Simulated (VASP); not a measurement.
# Ti8O17 (a cell with a defect) in VASP: single point with PBE

Aim: the single point of Ti8O17 (a cell with a defect) with PBE.

Program: VASP 6.6.1. These are calculated values, not measurements. Logs are shortened: lines on timing, memory, paths and dates and some standing lists are left out, and cuts for length are marked.

### Step 1. The cell of the first run

The cell holds a defect, 25 atoms: a = 6.567 Å, b = 6.567 Å, c = 5.927 Å, α = 90.00°, β = 90.00°, γ = 90.00°.

### Step 2. Single point, PBE

INCAR

```
SYSTEM = Ti8O17
PREC = Accurate
ENCUT = 520
EDIFF = 1E-6
ISMEAR = -1
SIGMA = 0.01
LREAL = .False.
LASPH = .True.
NELM = 120
ALGO = Normal
ISIF = 2
LWAVE = .False.
LCHARG = .True.
GGA = PE
LELF = .True.
LVHAR = .True.
NELECT = 200.0
NBANDS = 117
GGA_COMPAT = .False.
```

KPOINTS

```
Automatic mesh
0
Gamma
  1 1 1
  0.25 0.25 0.25
```

POSCAR

```
Ti8O17
1.0
    4.6435389800      4.6435389800      0.0000000000
   -4.6435389800      4.6435389800      0.0000000000
    0.0000000000      0.0000000000      5.9273749100
Ti O
8 17
Direct
    0.0422409513      0.5285973231      0.0039981336
    0.4580917006     -0.0287067211      0.0029850139
    0.0267845534     -0.0414060767      0.2468300519
    0.4697657879      0.5430178860      0.2447124137
   -0.0228818074      0.4764231281      0.4916950108
    0.5197411723      0.0199258618      0.4909288155
   -0.0253977137      0.0208124287      0.7581341634
    0.5207827511      0.4773475325      0.7575244646
    0.1946360784      0.4435261805      0.2790823354
    0.6866640991     -0.0030400241      0.2463502562
    0.0052980785      0.1846493915      0.0027052314
    0.5604343110      0.6946959785     -0.0258619259
   -0.0568352048      0.8046550436     -0.0278472450
    0.4949607425      0.3138737457      0.0032535958
    0.3052395545      0.0598675276      0.2762760145
    0.8145506304      0.5026635309      0.2467670579
    0.2069769049      0.4984980894      0.7531717574
    0.6782523320      0.0227430646      0.7573628894
   -0.0189608918      0.1768992798      0.4927629366
    0.5054410171      0.7063868208      0.4973874945
   -0.0001874284      0.7923610798      0.4964035401
    0.5229145951      0.3213157228      0.4934834965
    0.2941541825      0.0009677601      0.7518109290
    0.8227234010      0.4789058790      0.7583031679
    0.2511290608      0.7495207029      0.1247291983
```

Potentials or basis: VASP PAW PBE potentials, release 64 (Ti_sv, O).

Started as:

```bash
$ cat potpaw_PBE.64/Ti_sv/POTCAR potpaw_PBE.64/O/POTCAR > POTCAR
$ mpirun -np 1 vasp_std > vasp.out
```

OUTCAR:

```text
SYSTEM = Ti8O17
   PREC = Accurate
   ENCUT = 520
   EDIFF = 1E-6
   ISMEAR = -1
   LREAL = .False.
   LASPH = .True.
   NELM = 120
   ISIF = 2
   GGA = PE
   NELECT = 200.0

 ion  position               nearest neighbor table
   1  0.042  0.529  0.004-  17 1.85  13 1.94   9 1.99  24 2.07  16 2.08  25 2.12  11 2.27
   2  0.458  0.971  0.003-  23 1.85  12 1.94  15 1.99  18 2.08  10 2.09  25 2.12  14 2.26
   3  0.027  0.959  0.247-  21 1.85  15 1.95  13 1.99  19 2.07  11 2.08  25 2.14  10 2.25
   4  0.470  0.543  0.245-  20 1.86   9 1.93  12 1.98  14 2.08  25 2.10  22 2.10  16 2.28
   5  0.977  0.476  0.492-  16 1.81  24 1.88   9 1.92  19 1.97  21 2.08  17 2.17
   6  0.520  0.020  0.491-  10 1.82  18 1.89  15 1.92  22 1.98  20 2.06  23 2.15
   7  0.975  0.021  0.758-  11 1.82  19 1.88  13 1.91  18 1.95  23 2.10  21 2.16
   8  0.521  0.477  0.758-  14 1.82  22 1.87  12 1.94  24 1.98  17 2.07  20 2.16
   9  0.195  0.444  0.279-   5 1.92   4 1.93   1 1.99
  10  0.687  0.997  0.246-   6 1.82   2 2.09   3 2.25
  11  0.005  0.185  0.003-   7 1.82   3 2.08   1 2.27
  12  0.560  0.695  0.974-   8 1.94   2 1.94   4 1.98
  13  0.943  0.805  0.972-   7 1.91   1 1.94   3 1.99
  14  0.495  0.314  0.003-   8 1.82   4 2.08   2 2.26
[... 8 lines left out ...]
  23  0.294  0.001  0.752-   2 1.85   7 2.10   6 2.15
  24  0.823  0.479  0.758-   5 1.88   8 1.98   1 2.07
  25  0.251  0.750  0.125-   4 2.10   2 2.12   1 2.12   3 2.14

  LATTYP: Found a simple tetragonal cell.
 ALAT       =     6.5669558029
 C/A-ratio  =     0.9026061828

  Lattice vectors:

 A1 = (   4.6435389800,   4.6435389800,   0.0000000000)
 A2 = (  -4.6435389800,   4.6435389800,   0.0000000000)
 A3 = (   0.0000000000,   0.0000000000,   5.9273749100)

Analysis of symmetry for initial positions (statically):
=====================================================================
 Subroutine PRICEL returns:
 Original cell was already a primitive cell.

 Routine SETGRP: Setting up the symmetry group for a
 simple tetragonal supercell.

 Subroutine GETGRP returns: Found  1 space group operations
 (whereof  1 operations were pure point group operations)
 out of a pool of 16 trial point group operations.

The static configuration has the point symmetry C_1 .

Analysis of symmetry for dynamics (positions and initial velocities):
=====================================================================
 Subroutine PRICEL returns:
 Original cell was already a primitive cell.

 Routine SETGRP: Setting up the symmetry group for a
 simple tetragonal supercell.

 Subroutine GETGRP returns: Found  1 space group operations
 (whereof  1 operations were pure point group operations)
 out of a pool of 16 trial point group operations.

The dynamic configuration has the point symmetry C_1 .

 Subroutine INISYM returns: Found  1 space group operations
 (whereof  1 operations are pure point group operations),
 and found     1 'primitive' translations

----------------------------------------------------------------------------------------

                                     Primitive cell

  volume of cell :     255.6175

  direct lattice vectors                    reciprocal lattice vectors
     4.643538980  4.643538980  0.000000000     0.107676495  0.107676495  0.000000000
    -4.643538980  4.643538980  0.000000000    -0.107676495  0.107676495  0.000000000
     0.000000000  0.000000000  5.927374910     0.000000000  0.000000000  0.168708748

  length of vectors
     6.566955803  6.566955803  5.927374910     0.152277559  0.152277559  0.168708748

  position of ions in fractional coordinates (direct lattice)
     0.042240951  0.528597323  0.003998134
     0.458091701  0.971293279  0.002985014
     0.026784553  0.958593923  0.246830052
     0.469765788  0.543017886  0.244712414
     0.977118193  0.476423128  0.491695011
     0.519741172  0.019925862  0.490928815
[... 17 lines left out ...]
     0.822723401  0.478905879  0.758303168
     0.251129061  0.749520703  0.124729198

  ion indices of the primitive-cell ions
   primitive index   ion index
                 1           1
                 2           2
                 3           3
                 4           4
                 5           5
                 6           6
[... 17 lines left out ...]
                24          24
                25          25

----------------------------------------------------------------------------------------

 KPOINTS: Automatic mesh

Automatic generation of k-mesh.
 Grid dimensions read from file:
 generate k-points for:    1    1    1

 Generating k-lattice:

  Cartesian coordinates                     Fractional coordinates (reciprocal lattice)
     0.107676495  0.107676495  0.000000000     1.000000000  0.000000000  0.000000000
    -0.107676495  0.107676495  0.000000000     0.000000000  1.000000000  0.000000000
     0.000000000  0.000000000  0.168708748     0.000000000  0.000000000  1.000000000

  Length of vectors
     0.152277559  0.152277559  0.168708748

  Shift w.r.t. Gamma in fractional coordinates (k-lattice)
     0.250000000  0.250000000  0.250000000

 Subroutine IBZKPT returns following result:
 ===========================================

 Found      4 irreducible k-points:

 Following reciprocal coordinates:
            Coordinates               Weight
  0.250000  0.250000  0.250000      2.000000
 -0.250000  0.250000  0.250000      2.000000
 -0.250000 -0.250000  0.250000      2.000000
  0.250000 -0.250000  0.250000      2.000000
   k-points           NKPTS =      4   k-points in BZ     NKDIM =      4   number of bands    NBANDS=    117
   number of dos      NEDOS =    301   number of ions     NIONS =     25
   total plane-waves  NPLWV = 120000
   dimension x,y,z NGX =    50 NGY =   50 NGZ =   48
   dimension x,y,z NGXF=   100 NGYF=  100 NGZF=   96
   ions per type =               8  17
   NGX,Y,Z   is equivalent  to a cutoff of  12.66, 12.66, 13.46 a.u.
   NGXF,Y,Z  is equivalent  to a cutoff of  25.32, 25.32, 26.93 a.u.
 SYSTEM =  Ti8O17
   PREC   = accura    normal or accurate (medium, high low for compatibility)
   ISTART =      0    job   : 0-new  1-cont  2-samecut
   ICHARG =      2    charge: 1-file 2-atom 10-const
   ISPIN  =      1    spin polarized calculation?
   LNONCOLLINEAR =      F non collinear calculations
   LSORBIT =      F    spin-orbit coupling
   LASPH  =      T    aspherical Exc in radial PAW
   ENCUT  =  520.0 eV  38.22 Ry    6.18 a.u.  12.21 12.21 11.02*2*pi/ulx,y,z
   NELM   =    120;   NELMIN=  2; NELMDL= -5     # of ELM steps
   EDIFF  = 0.1E-05   stopping-criterion for ELM
   LREAL  =      F    real-space projection
   EDIFFG = 0.1E-04   stopping-criterion for IOM
   NSW    =      0    number of steps for IOM
   IBRION =     -1    ionic relax: 0-MD 1-quasi-New 2-CG
   NFREE  =      0    steps in history (QN), initial steepest desc. (CG)
   ISIF   =      2    stress and relaxation
   ISYM   =      2    0-nonsym 1-usesym 2-fastsym
   POTIM  = 0.5000    time-step for ionic-motion
   TEBEG  =    0.0;   TEEND  =   0.0 temperature during run
   PSTRESS=    0.0 pullay stress
   NELECT =     200.0000    total number of electrons
   NUPDOWN=      -1.0000    fix difference up-down
   EMIN   =  10.00;   EMAX   =-10.00  energy-range for DOS
   EFERMI =   0.00;   METHOD = LEGACY
   ISMEAR =    -1;   SIGMA  =   0.01  broadening in eV -4-tet -1-fermi 0-gaus
   EFERMI_NEDOS =   21; number of points for ismear=-14 and -15
   IALGO  =     38    algorithm
   IMIX   =      4    mixing-type and parameters
     AMIX     =   0.40;   BMIX     =  1.00
     AMIX_MAG =   1.60;   BMIX_MAG =  1.00
  volume/ion in A,a.u.               =      10.22        69.00
  Fermi-wavevector in a.u.,A,eV,Ry     =   1.508532  2.850713 30.962369  2.275670
  Thomas-Fermi vector in A             =   2.618974
   LORBIT       =      0    0 simple, 1 ext, 2 COOP (PROOUT), +10 PAW based schemes
   GGA     = PE    functional components
   LHFCALC =     F    Hartree Fock is set to
   AEXX    =    0.0000 exact exchange contribution
   IVDW    =     0    specifies the selected vdW correction
   LEPSILON=     F    determine dielectric tensor
   LRPA    =     F    only Hartree local field effects (RPA)
 non-spin polarized calculation
  energy-cutoff  :      520.00
  volume of cell :      255.62
 maximum number of plane-waves:      6869
 NGX is ok and might be reduce to    50

 number of electron     200.0000005 magnetization

 Free energy of the ion-electron system (eV)
  ---------------------------------------------------
  ext. energy  EPLUGINS =         0.00000000
  ---------------------------------------------------
  free energy    TOTEN  =      -205.51040002 eV

  energy without entropy =     -205.51040002  energy(sigma->0) =     -205.51040002

 E-fermi :   5.0546     XC(G=0): -11.5813

 val. band max:        4.7340616526   @ k =  -0.2500   0.2500   0.2500
 cond. band min:       7.0393112518   @ k =  -0.2500   0.2500   0.2500
 fundamental gap:      2.3052495992
 Fermi energy:         5.0545764427

 k-point     1 :       0.2500    0.2500    0.2500
  band No.  band energies     occupation
      1     -51.9120      2.00000
      2     -51.8957      2.00000
      3     -51.8834      2.00000
      4     -51.8726      2.00000
      5     -51.6938      2.00000
      6     -51.6632      2.00000
[... 104 lines left out ...]
    111       8.2113      0.00000
    112       8.2450      0.00000

 k-point     2 :      -0.2500    0.2500    0.2500
  band No.  band energies     occupation
      1     -51.9119      2.00000
      2     -51.8958      2.00000
      3     -51.8834      2.00000
      4     -51.8726      2.00000
      5     -51.6938      2.00000
      6     -51.6633      2.00000
[... 104 lines left out ...]
    111       8.2016      0.00000
    112       8.2492      0.00000

 k-point     3 :      -0.2500   -0.2500    0.2500
  band No.  band energies     occupation
      1     -51.9120      2.00000
      2     -51.8957      2.00000
      3     -51.8833      2.00000
      4     -51.8727      2.00000
      5     -51.6937      2.00000
      6     -51.6633      2.00000
[... 104 lines left out ...]
    111       8.1981      0.00000
    112       8.2597      0.00000

 k-point     4 :       0.2500   -0.2500    0.2500
  band No.  band energies     occupation
      1     -51.9120      2.00000
      2     -51.8957      2.00000
      3     -51.8833      2.00000
      4     -51.8726      2.00000
      5     -51.6938      2.00000
      6     -51.6632      2.00000
[... 104 lines left out ...]
    111       8.2027      0.00000
    112       8.2502      0.00000
 [bands above 112 left out]

------------------------ aborting loop because EDIFF is reached ----------------------------------------

  FORCE on cell =-STRESS in cart. coord.  units (eV):
  Direction    XX          YY          ZZ          XY          YZ          ZX
  --------------------------------------------------------------------------------------
  -------------------------------------------------------------------------------------
  Total       28.5423443     28.4608379     28.7708625      0.0578372     -0.3129584      0.2075639
  in kB      178.8997108    178.3888393    180.3320334      0.3625162     -1.9615824      1.3009839
  external PRESSURE =     179.2068612 kB  Pullay stress =       0.0000000 kB

 VOLUME and BASIS-vectors are now :
 -----------------------------------------------------------------------------
  energy-cutoff  :      520.00
  volume of cell :      255.62
      direct lattice vectors                 reciprocal lattice vectors
     4.643538980  4.643538980  0.000000000     0.107676495  0.107676495  0.000000000
    -4.643538980  4.643538980  0.000000000    -0.107676495  0.107676495  0.000000000
     0.000000000  0.000000000  5.927374910     0.000000000  0.000000000  0.168708748

 POSITION                                       TOTAL-FORCE (eV/Angst)
 -----------------------------------------------------------------------------------
     -2.25841      2.65071      0.02370         0.002771     -0.090708      0.007922
     -2.38307      6.63740      0.01769        -0.048792      0.033735      0.017843
     -4.32689      4.57564      1.46305         0.066721      0.072042     -0.064243
     -0.34015      4.70290      1.45050         0.232548      0.053385      0.041040
      2.32500      6.74958      2.91446        -0.013974      0.069064      0.115524
      2.32091      2.50596      2.90992        -0.069896      0.098258      0.050796
[... 17 lines left out ...]
      1.59653      6.04417      4.49475        -0.002252     -0.062905      0.008840
     -2.31430      4.64656      0.73932        -0.075744      0.084626      0.019277
 -----------------------------------------------------------------------------------
    total drift:                                0.000497     -0.000019     -0.000137

  FREE ENERGIE OF THE ION-ELECTRON SYSTEM (eV)
  ---------------------------------------------------
  free  energy   TOTEN  =      -205.5104000191 eV

  energy  without entropy=     -205.5104000191  energy(sigma->0) =     -205.51040002
```

Run time: 4.5 min. Hardware: 1 thread of Intel Xeon 8481C, shared host; peak memory 0.37 GiB.

What came out:

```
Free energy   : -205.5104 eV
Largest force : 0.242 eV/Å
```

Forces in eV/Å, atoms in the order of the input:
```
Ti   0.003 -0.091  0.008
Ti  -0.049  0.034  0.018
Ti   0.067  0.072 -0.064
Ti   0.233  0.053  0.041
Ti  -0.014  0.069  0.116
Ti  -0.070  0.098  0.051
Ti   0.146  0.090  0.010
Ti   0.015  0.113 -0.034
O    0.124 -0.073 -0.031
O    0.069 -0.002  0.031
O   -0.111  0.092  0.041
O   -0.041 -0.034 -0.087
O   -0.072 -0.096  0.028
O    0.002 -0.001  0.053
O    0.084 -0.088  0.017
O   -0.076 -0.051 -0.094
O    0.086  0.044 -0.075
O    0.018 -0.061 -0.022
O   -0.100 -0.020 -0.076
O   -0.105 -0.029  0.018
O   -0.068 -0.074  0.088
O   -0.055 -0.046 -0.032
O   -0.007 -0.022 -0.034
O   -0.002 -0.063  0.009
O   -0.076  0.085  0.019
```

Caveat: the cell carries a net charge on a neutralising background, which shifts energy and pressure; the cell is charged against a uniform background, so pressure and absolute levels hang on convention.
